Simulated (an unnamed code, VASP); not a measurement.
## ZnCd5Te6: VASP beside the unnamed code

```
Zn Cd Te
1.0
     4.32003    0.00000    0.00000
     0.00000    4.32003    0.00000
     0.00000    0.00000   18.32834
Zn Cd Te
1 5 6
Direct
  0.50000 0.50000 0.00000
  0.00000 0.00000 0.83333
  0.00000 0.00000 0.16667
  0.50000 0.50000 0.33333
  0.00000 0.00000 0.50000
  0.50000 0.50000 0.66667
  0.50000 0.00000 0.08333
  0.00000 0.50000 0.25000
  0.50000 0.00000 0.41667
  0.00000 0.50000 0.58333
  0.50000 0.00000 0.75000
  0.00000 0.50000 0.91667
```

Alike in both runs: task single point; functional PBE; k mesh 4 × 4 × 1; occupations gaussian, width 0.1 eV; no spin polarisation.

|  | VASP | unnamed code |
| --- | --- | --- |
| version | VASP 6.6.1 | unnamed code |
| potentials or method | VASP PAW PBE potentials, release 64 (Zn, Cd, Te) | scalar-relativistic, plane waves, PAW |
| plane-wave cutoff (eV) | 500 | 420 |
| valence electrons in the cell | 108 | 208 |

```csv
,VASP,unnamed code,unnamed code less VASP
gap on the k mesh at the Fermi level (eV),1.29,1.28,-0.008
least direct gap on the mesh (eV),1.29,1.28,-0.008
pressure (GPa),13.1,12.8,-0.25
"traceless stress, the component that is largest in VASP (GPa)",-0.27,-0.27,+0.003
rms of the force components (eV/Å),0.348,0.343,-0.0050
```

Atom by atom the forces differ by 0.005 eV/Å (rms over components). The functional is the same, so the differences come from potentials, cutoffs and numerics. VASP's potentials hold 108 valence electrons a cell and the unnamed code's 208, so a difference there can come from the potentials and not from the codes.

Neither program's run includes spin-orbit coupling.

Cost of the runs:

- unnamed code: 8.9 s of wall time on 1 thread of an Intel Xeon 6975P-C (Granite Rapids), started by `dft run input.yaml --threads 1 --pin off --max-ram 2560MiB --backend cpu --events-out ev --progress --plain --runs-dir out`.

Each time is that of a single run on a host shared with other jobs, which can slow it. A time includes anything else that the run computed. The unnamed code was a development build.
